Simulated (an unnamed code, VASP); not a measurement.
# Bi3H8: VASP beside the unnamed code

INCAR

```
PREC     = Accurate       # precision mode
ENCUT    = 600            # plane-wave cutoff, eV
EDIFF    = 1E-7           # SCF threshold, eV
ISMEAR   = 0              # smearing method
SIGMA    = 0.1            # smearing width, eV
LREAL    = F              # projectors in reciprocal space
LASPH    = T              # aspherical terms in the spheres
NELM     = 100            # most SCF steps
ALGO     = Normal         # electronic algorithm
ISIF     = 3              # what is computed and relaxed
LWAVE    = F              # write WAVECAR
LCHARG   = F              # write CHGCAR
GGA      = PE             # functional
IBRION   = 2              # ionic algorithm
NSW      = 90             # ionic steps
EDIFFG   = -0.04          # ionic threshold
```

KPOINTS

```
regular mesh
0
Gamma
  4 4 4
```

File POSCAR:

```
Bi3H8
1.0
    4.2177745500      0.0000000000      0.0000000000
    0.0000000000      4.2177745500      0.0000000000
    0.0000000000      0.0000000000      5.2415488200
Bi H
3 8
Direct
    0.5000000000      0.0000000000      0.4256381700
    0.0000000000      0.5000000000      0.4256381700
    0.0000000000      0.0000000000      0.6143444800
    0.6281646300      0.1727321800      0.0884536500
    0.3718353700      0.8272678200      0.0884536500
    0.8272678200      0.6281646300      0.0884536500
    0.1727321800      0.3718353700      0.0884536500
    0.6281646300      0.8272678200      0.0884536500
    0.3718353700      0.1727321800      0.0884536500
    0.8272678200      0.3718353700      0.0884536500
    0.1727321800      0.6281646300      0.0884536500
```

Input for the unnamed code:

```yaml
crystal:
  lattice:
    - [4.21777455, 0.0, 0.0]
    - [0.0, 4.21777455, 0.0]
    - [0.0, 0.0, 5.24154882]
  atoms:
    - { symbol: Bi, position: [0.5, 0.0, 0.42563817] }
    - { symbol: Bi, position: [0.0, 0.5, 0.42563817] }
    - { symbol: Bi, position: [0.0, 0.0, 0.61434448] }
    - { symbol: H, position: [0.62816463, 0.17273218, 0.08845365] }
    - { symbol: H, position: [0.37183537, 0.82726782, 0.08845365] }
    - { symbol: H, position: [0.82726782, 0.62816463, 0.08845365] }
    - { symbol: H, position: [0.17273218, 0.37183537, 0.08845365] }
    - { symbol: H, position: [0.62816463, 0.82726782, 0.08845365] }
    - { symbol: H, position: [0.37183537, 0.17273218, 0.08845365] }
    - { symbol: H, position: [0.82726782, 0.37183537, 0.08845365] }
    - { symbol: H, position: [0.17273218, 0.62816463, 0.08845365] }
basis:
  ecutwfc: 420
kpoints:
  mp_grid: { grid: [4, 4, 4] }
hamiltonian:
  xc: pbe
scf:
  occupations: { method: gaussian, width: 0.1 }
  lower_state_search: "off"
output:
  forces: true
  stress: true
  eigenvalues: true
relax:
  adjacent_minimum: "off"
  f_tol: 0.04
  max_steps: 70
  cell: { stress_tol: 0.4 }
```

Alike in both runs: task relaxation of cell and atoms; functional PBE; k mesh 4 × 4 × 4; occupations gaussian, width 0.1 eV; no spin polarisation.

```csv
,VASP,unnamed code
version,VASP 6.6.1,unnamed code
potentials or method,"VASP PAW PBE potentials, release 64 (Bi_d, H), cutoff 600 eV","scalar-relativistic, plane waves, PAW"
valence electrons in the cell,53,53
```

The unnamed code gave:

```
gap on the k mesh at the Fermi level, each at its own relaxed structure (eV) : none
relaxed volume (Å³/atom)                                                     : 20.85
relaxed cell length with the largest relative difference (Å)                 : 9.087
```

Estimate VASP's values.

gap on the k mesh at the Fermi level, each at its own relaxed structure (eV): none; relaxed volume (Å³/atom): 18.17; relaxed cell length with the largest relative difference (Å): 7.948.

A gap of «none» marks a metal or a gap that the smearing closes. One of these differences is far larger than is usual between the two programs; its cause wasn't traced.

The k mesh is coarse, so the values compare programs but aren't converged. Neither program's run includes spin-orbit coupling. Noted on VASP's run: the volume moved by over 15 %.

Run times:

- unnamed code: 213 s of wall time on 1 thread of an Arm Neoverse V2, started by `dft run input.yaml --threads 1 --pin off --max-ram 2560MiB --backend cpu --events-out ev --progress --plain --runs-dir out`.

Each time is that of a single run on a host shared with other jobs, which can slow it. The unnamed code's time covers its whole relaxation, of 26 steps. The unnamed code was a development build.
